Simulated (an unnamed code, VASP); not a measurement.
## O in VASP and in the unnamed code

INCAR

```
SYSTEM = O
ALGO = Normal
EDIFF = 1E-6
ENCUT = 520
GGA = PE
ISIF = 2
ISMEAR = -1
ISPIN = 2
LASPH = .TRUE.
LCHARG = .TRUE.
LELF = .TRUE.
LORBIT = 11
LREAL = .FALSE.
LVHAR = .TRUE.
LWAVE = .FALSE.
MAGMOM = 1 1
NBANDS = 17
NELM = 150
PREC = Accurate
SIGMA = 0.02
```

KPOINTS

```
k-points
0
G
  8 8 8
  0 0 0
```

Contents of POSCAR:

```
O
1.0
    1.6580280824      0.9572629597      3.6942999791
   -1.6580280824      0.9572629597      3.6942999791
    0.0000000000     -1.9145259194      3.6942999791
O
2
Direct
    0.9453852800      0.9453852800      0.9453852800
    0.0546147200      0.0546147200      0.0546147200
```

Input for the unnamed code:

```yaml
crystal:
  lattice:
    - [1.6580280824, 0.9572629597, 3.6942999791]
    - [-1.6580280824, 0.9572629597, 3.6942999791]
    - [0.0, -1.9145259194, 3.6942999791]
  atoms:
    - { symbol: O, position: [0.94538528, 0.94538528, 0.94538528], spin: 1.0 }
    - { symbol: O, position: [0.05461472, 0.05461472, 0.05461472], spin: 1.0 }
magnetization:
  spin_polarized: true
kpoints:
  mp_grid: { grid: [8, 8, 8] }
scf:
  occupations: { method: fermi_dirac, width: 0.02 }
hamiltonian:
  xc: pbe
  pseudopotentials: { kind: all_electron, lapw: { basis_error: 0.001 } }
output:
  forces: true
  stress: true
  eigenvalues: true
```

Change from the starting cell: volume scaled by 0.97.

Alike in both runs: task single point; functional PBE; k mesh 8 × 8 × 8; occupations fermi-dirac, width 0.02 eV; collinear spin.

```csv
,VASP,unnamed code
version,VASP 6.6.1,unnamed code
potentials or method,"VASP PAW PBE potentials, release 64 (O), cutoff 520 eV","all-electron LAPW, scalar-relativistic"
```

VASP gave:

| Quantity | Value |
| --- | --- |
| gap on the k mesh at the Fermi level (eV) | 1.24 |
| pressure (GPa) | 4.2 |
| traceless stress, the component that is largest in VASP (GPa) | 6.35 |
| rms of the force components (eV/Å) | 1.024 |
| net moment per atom (μB) | 1.00 |
| size of the moment on the site where the two differ most (μB) | 0.81 |

Task: Estimate the unnamed code's values.

Result: gap on the k mesh at the Fermi level (eV): 1.24; pressure (GPa): 2.2; traceless stress, the component that is largest in VASP (GPa): 1.78; rms of the force components (eV/Å): 0.298; net moment per atom (μB): 1.00; size of the moment on the site where the two differ most (μB): 0.64.

Site moments also hang on the region over which each program counts them. Atom by atom the forces differ by 0.726 eV/Å (rms over components). The unnamed code ran all-electron here, and VASP with PAW potentials. The unnamed code's warnings: stability check not made.

Noted on VASP's run: the standard files for N, O and F lose accuracy on very short bonds.
